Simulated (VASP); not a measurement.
Crystal: MnI3.

```xyz
4
Lattice="5.6900 0.0000 0.0000 0.0000 5.6900 0.0000 0.0000 0.0000 5.6900" Properties=species:S:1:pos:R:3 pbc="T T T"
Mn    0.0000    0.0000    0.0000
I     2.8450    0.0000    0.0000
I     0.0000    0.0000    2.8450
I     0.0000    2.8450    0.0000
```

Base run:

```yaml
Program: VASP 6.6.1
Functional: PBE
Potentials_or_basis: VASP PAW PBE potentials, release 64 (Mn_pv, I)
Cutoff: 500 eV
k_mesh: 4 × 4 × 4
Occupations: gaussian, width 0.05 eV
Spin: collinear spin, ferromagnetic start
Starting_moments: "[4.0, 0.0, 0.0, 0.0] μB"
Hubbard_terms: Mn d U = 3.9 eV
```

Its results: pressure 0.4 GPa; net moment 4.38 μB per cell; site moments Mn +4.51; I -0.09 μB.

The run is repeated on the same cell with these changes: k mesh from 4 × 4 × 4 to 3 × 3 × 3. What comes out?

Pressure 0.4 GPa; net moment 4.00 μB per cell; site moments Mn +4.51; I -0.18 μB.

Caveats: some runs use coarse meshes.

Run times: of two timed runs behind this (PBE+U single point; inputs of 4 atoms), the shorter took 78 s of wall time and the longer 2.2 min, on one MPI rank of Intel Xeon 8259CL. Launch command: `mpirun -np 1 vasp_std > vasp.out`. The hosts were shared with other jobs, which can slow a run.
